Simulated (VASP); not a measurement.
# TaC (Fm-3m) in VASP: single point with PBE

Aim: the single point of TaC with PBE.

All numbers are computed with VASP 6.6.1; they aren't measurements. Logs are shortened: lines on timing, memory, paths and dates and some standing lists are left out, and cuts for length are marked.

### Step 1. The cell of the first run

The structure is cubic, space group Fm-3m (No. 225). The conventional cell has a = 4.395 Å, b = 4.395 Å, c = 4.395 Å, α = 90.00°, β = 90.00°, γ = 90.00°. Ta (site symmetry m-3m) has 6 C at 2.20 Å within 2.9 Å. C (site symmetry m-3m) has 6 Ta at 2.20 Å within 2.9 Å.

### Step 2. Single point, PBE

INCAR

```
PREC = Accurate ; ENCUT = 600
EDIFF = 1E-6 ; ISMEAR = 0
SIGMA = 0.1 ; LREAL = F
LASPH = T ; NELM = 120
ALGO = Normal ; ISIF = 2
LWAVE = F ; LCHARG = F
GGA = PE ; NBANDS = 14
GGA_COMPAT = F
```

KPOINTS

```
regular mesh
0
Gamma
  16 16 16
```

POSCAR

```
TaC
1.0
    0.0000000000      2.1974619011      2.1974619011
    2.1974619011      0.0000000000      2.1974619011
    2.1974619011      2.1974619011      0.0000000000
Ta C
1 1
Direct
    0.0000000000      0.0000000000      0.0000000000
    0.5000000000      0.5000000000      0.5000000000
```

Potentials or basis: VASP PAW PBE potentials, release 64 (Ta_pv, C).

Command:

```
cat potpaw_PBE.64/Ta_pv/POTCAR potpaw_PBE.64/C/POTCAR > POTCAR
mpirun -np 1 vasp_std > vasp.out
```

OUTCAR:

```text
PREC = Accurate
   ENCUT = 600
   EDIFF = 1E-6
   ISMEAR = 0
   LREAL = F
   LASPH = T
   NELM = 120
   ISIF = 2
   GGA = PE

 ion  position               nearest neighbor table
   1  0.000  0.000  0.000-   2 2.20   2 2.20   2 2.20   2 2.20   2 2.20   2 2.20
   2  0.500  0.500  0.500-   1 2.20   1 2.20   1 2.20   1 2.20   1 2.20   1 2.20

  LATTYP: Found a face centered cubic cell.
 ALAT       =     4.3949238022

  Lattice vectors:

 A1 = (   0.0000000000,   2.1974619011,   2.1974619011)
 A2 = (   2.1974619011,   0.0000000000,   2.1974619011)
 A3 = (   2.1974619011,   2.1974619011,   0.0000000000)

Analysis of symmetry for initial positions (statically):
=====================================================================
 Subroutine PRICEL returns:
 Original cell was already a primitive cell.

 Routine SETGRP: Setting up the symmetry group for a
 face centered cubic supercell.

 Subroutine GETGRP returns: Found 48 space group operations
 (whereof 48 operations were pure point group operations)
 out of a pool of 48 trial point group operations.

The static configuration has the point symmetry O_h .

Analysis of symmetry for dynamics (positions and initial velocities):
=====================================================================
 Subroutine PRICEL returns:
 Original cell was already a primitive cell.

 Routine SETGRP: Setting up the symmetry group for a
 face centered cubic supercell.

 Subroutine GETGRP returns: Found 48 space group operations
 (whereof 48 operations were pure point group operations)
 out of a pool of 48 trial point group operations.

The dynamic configuration has the point symmetry O_h .

 Subroutine INISYM returns: Found 48 space group operations
 (whereof 48 operations are pure point group operations),
 and found     1 'primitive' translations

----------------------------------------------------------------------------------------

                                     Primitive cell

  volume of cell :      21.2224

  direct lattice vectors                    reciprocal lattice vectors
     0.000000000  2.197461901  2.197461901    -0.227535230  0.227535230  0.227535230
     2.197461901  0.000000000  2.197461901     0.227535230 -0.227535230  0.227535230
     2.197461901  2.197461901  0.000000000     0.227535230  0.227535230 -0.227535230

  length of vectors
     3.107680423  3.107680423  3.107680423     0.394102580  0.394102580  0.394102580

  position of ions in fractional coordinates (direct lattice)
     0.000000000  0.000000000  0.000000000
     0.500000000  0.500000000  0.500000000

  ion indices of the primitive-cell ions
   primitive index   ion index
                 1           1
                 2           2

----------------------------------------------------------------------------------------

 KPOINTS: regular mesh

Automatic generation of k-mesh.
 Grid dimensions read from file:
 generate k-points for:   16   16   16

 Generating k-lattice:

  Cartesian coordinates                     Fractional coordinates (reciprocal lattice)
    -0.014220952  0.014220952  0.014220952     0.062500000  0.000000000  0.000000000
     0.014220952 -0.014220952  0.014220952     0.000000000  0.062500000  0.000000000
     0.014220952  0.014220952 -0.014220952     0.000000000  0.000000000  0.062500000

  Length of vectors
     0.024631411  0.024631411  0.024631411

  Shift w.r.t. Gamma in fractional coordinates (k-lattice)
     0.000000000  0.000000000  0.000000000

 Subroutine IBZKPT returns following result:
 ===========================================

 Found    145 irreducible k-points:

 Following reciprocal coordinates:
            Coordinates               Weight
  0.000000  0.000000  0.000000      1.000000
  0.062500  0.000000  0.000000      8.000000
  0.125000  0.000000  0.000000      8.000000
  0.187500  0.000000  0.000000      8.000000
  0.250000  0.000000  0.000000      8.000000
  0.312500  0.000000  0.000000      8.000000
[... 16 lines left out ...]
 -0.125000  0.062500  0.000000     24.000000
 -0.062500  0.062500  0.000000     12.000000
 [... further k-points ...]
   k-points           NKPTS =    145   k-points in BZ     NKDIM =    145   number of bands    NBANDS=     14
   number of dos      NEDOS =    301   number of ions     NIONS =      2
   total plane-waves  NPLWV =  21952
   dimension x,y,z NGX =    28 NGY =   28 NGZ =   28
   dimension x,y,z NGXF=    56 NGYF=   56 NGZF=   56
   ions per type =               1   1
   NGX,Y,Z   is equivalent  to a cutoff of  14.98, 14.98, 14.98 a.u.
   NGXF,Y,Z  is equivalent  to a cutoff of  29.96, 29.96, 29.96 a.u.
 SYSTEM =  unknown system
   PREC   = accura    normal or accurate (medium, high low for compatibility)
   ISTART =      0    job   : 0-new  1-cont  2-samecut
   ICHARG =      2    charge: 1-file 2-atom 10-const
   ISPIN  =      1    spin polarized calculation?
   LNONCOLLINEAR =      F non collinear calculations
   LSORBIT =      F    spin-orbit coupling
   LASPH  =      T    aspherical Exc in radial PAW
   ENCUT  =  600.0 eV  44.10 Ry    6.64 a.u.   6.21  6.21  6.21*2*pi/ulx,y,z
   NELM   =    120;   NELMIN=  2; NELMDL= -5     # of ELM steps
   EDIFF  = 0.1E-05   stopping-criterion for ELM
   LREAL  =      F    real-space projection
   EDIFFG = 0.1E-04   stopping-criterion for IOM
   NSW    =      0    number of steps for IOM
   IBRION =     -1    ionic relax: 0-MD 1-quasi-New 2-CG
   NFREE  =      0    steps in history (QN), initial steepest desc. (CG)
   ISIF   =      2    stress and relaxation
   ISYM   =      2    0-nonsym 1-usesym 2-fastsym
   POTIM  = 0.5000    time-step for ionic-motion
   TEBEG  =    0.0;   TEEND  =   0.0 temperature during run
   PSTRESS=    0.0 pullay stress
   NELECT =      15.0000    total number of electrons
   NUPDOWN=      -1.0000    fix difference up-down
   EMIN   =  10.00;   EMAX   =-10.00  energy-range for DOS
   EFERMI =   0.00;   METHOD = LEGACY
   ISMEAR =     0;   SIGMA  =   0.10  broadening in eV -4-tet -1-fermi 0-gaus
   EFERMI_NEDOS =   21; number of points for ismear=-14 and -15
   IALGO  =     38    algorithm
   IMIX   =      4    mixing-type and parameters
     AMIX     =   0.40;   BMIX     =  1.00
     AMIX_MAG =   1.60;   BMIX_MAG =  1.00
  volume/ion in A,a.u.               =      10.61        71.61
  Fermi-wavevector in a.u.,A,eV,Ry     =   1.458279  2.755747 28.933838  2.126577
  Thomas-Fermi vector in A             =   2.574982
   LORBIT       =      0    0 simple, 1 ext, 2 COOP (PROOUT), +10 PAW based schemes
   GGA     = PE    functional components
   LHFCALC =     F    Hartree Fock is set to
   AEXX    =    0.0000 exact exchange contribution
   IVDW    =     0    specifies the selected vdW correction
   LEPSILON=     F    determine dielectric tensor
   LRPA    =     F    only Hartree local field effects (RPA)
 non-spin polarized calculation
 Gauss-broadening in eV      SIGMA  =   0.10
  energy-cutoff  :      600.00
  volume of cell :       21.22
 maximum number of plane-waves:       725
 NGX is ok and might be reduce to    28

 number of electron      15.0000000 magnetization

 Free energy of the ion-electron system (eV)
  ---------------------------------------------------
  ext. energy  EPLUGINS =         0.00000000
  ---------------------------------------------------
  free energy    TOTEN  =       -22.13266688 eV

  energy without entropy =      -22.13111339  energy(sigma->0) =      -22.13189014

 E-fermi :   8.7876     XC(G=0): -13.4195

 val. band max:        8.7621298937   @ k =   0.4375   0.1875   0.0625
 cond. band min:       8.8115325832   @ k =   0.1250   0.0625   0.0000
 fundamental gap:      0.0494026895
 Fermi energy:         8.7876094211

 k-point     1 :       0.0000    0.0000    0.0000
  band No.  band energies     occupation
      1     -26.1312      2.00000
      2     -26.1312      2.00000
      3     -26.1312      2.00000
      4      -6.2908      2.00000
      5       7.4046      2.00000
      6       7.4046      2.00000
      7       7.4046      2.00000
      8       8.3114      2.00000
      9       8.3114      2.00000
     10       8.3114      2.00000
     11       9.5169      0.00000
     12       9.5169      0.00000
     13      15.8852      0.00000
     14      18.9097      0.00000

 k-point     2 :       0.0625    0.0000    0.0000
  band No.  band energies     occupation
      1     -26.1652      2.00000
      2     -26.1345      2.00000
      3     -26.1345      2.00000
      4      -6.1730      2.00000
      5       6.7883      2.00000
      6       7.1461      2.00000
      7       7.1461      2.00000
      8       7.9295      2.00000
      9       7.9295      2.00000
     10       8.6926      1.82103
     11      10.3890      0.00000
     12      10.3890      0.00000
     13      16.0986      0.00000
     14      19.2074      0.00000

 k-point     3 :       0.1250    0.0000    0.0000
  band No.  band energies     occupation
      1     -26.2609      2.00000
      2     -26.1439      2.00000
      3     -26.1439      2.00000
      4      -5.8295      2.00000
      5       5.7314      2.00000
      6       6.2455      2.00000
      7       6.2455      2.00000
      8       8.1064      2.00000
      9       8.1064      2.00000
     10       9.1356      0.00000
     11      11.7966      0.00000
     12      11.7966      0.00000
     13      16.6566      0.00000
     14      20.0346      0.00000
[... 324 lines left out ...]
 k-point    23 :      -0.1250    0.0625    0.0000
  band No.  band energies     occupation
      1     -26.3163      2.00000
      2     -26.1755      2.00000
      3     -26.1399      2.00000
      4      -5.5756      2.00000
      5       5.1936      2.00000
      6       5.6417      2.00000
      7       5.8197      2.00000
      8       7.9070      2.00000
      9       8.8872      0.15920
     10       9.5497      0.00000
     11      11.5731      0.00000
     12      13.1777      0.00000
     13      17.0715      0.00000
     14      20.6159      0.00000

 k-point    24 :      -0.0625    0.0625    0.0000
  band No.  band energies     occupation
      1     -26.2120      2.00000
      2     -26.1537      2.00000
      3     -26.1336      2.00000
      4      -5.9812      2.00000
      5       6.2672      2.00000
      6       6.4467      2.00000
      7       6.5916      2.00000
      8       7.5817      2.00000
      9       8.5382      1.99958
     10       9.1342      0.00000
     11      10.5387      0.00000
     12      11.7020      0.00000
     13      16.4418      0.00000
     14      19.6810      0.00000

 [... further k-points ...]

------------------------ aborting loop because EDIFF is reached ----------------------------------------

  FORCE on cell =-STRESS in cart. coord.  units (eV):
  Direction    XX          YY          ZZ          XY          YZ          ZX
  --------------------------------------------------------------------------------------
  -------------------------------------------------------------------------------------
  Total        2.7249883      2.7249883      2.7249883      0.0000000      0.0000000      0.0000000
  in kB      205.7222013    205.7222013    205.7222013      0.0000000      0.0000000      0.0000000
  external PRESSURE =     205.7222013 kB  Pullay stress =       0.0000000 kB

 VOLUME and BASIS-vectors are now :
 -----------------------------------------------------------------------------
  energy-cutoff  :      600.00
  volume of cell :       21.22
      direct lattice vectors                 reciprocal lattice vectors
     0.000000000  2.197461901  2.197461901    -0.227535230  0.227535230  0.227535230
     2.197461901  0.000000000  2.197461901     0.227535230 -0.227535230  0.227535230
     2.197461901  2.197461901  0.000000000     0.227535230  0.227535230 -0.227535230

 POSITION                                       TOTAL-FORCE (eV/Angst)
 -----------------------------------------------------------------------------------
      0.00000      0.00000      0.00000         0.000000     -0.000000      0.000000
      2.19746      2.19746      2.19746        -0.000000      0.000000     -0.000000
 -----------------------------------------------------------------------------------
    total drift:                                0.000000      0.000000      0.000000

  FREE ENERGIE OF THE ION-ELECTRON SYSTEM (eV)
  ---------------------------------------------------
  free  energy   TOTEN  =       -22.1326668820 eV

  energy  without entropy=      -22.1311133886  energy(sigma->0) =      -22.13189014
```

Run time: 95 s. Hardware: 1 thread of Intel Xeon 8259CL, shared host; peak memory 0.2 GiB.

Results:

| Quantity | Value |
| --- | --- |
| Free energy | -22.1327 eV |
| Pressure | 20.6 GPa |
| Band gap on the k mesh | zero (an odd number of electrons rules out a gap without spin polarisation) |

Caveat: the cell stands under pressure; spin-orbit coupling is left out, which moves the levels of the heavy elements; an odd number of electrons without spin polarisation forces a metal; a magnetic or distorted state may lie lower.

The gap in the log of VASP goes by the Fermi energy; the results here count the filled bands.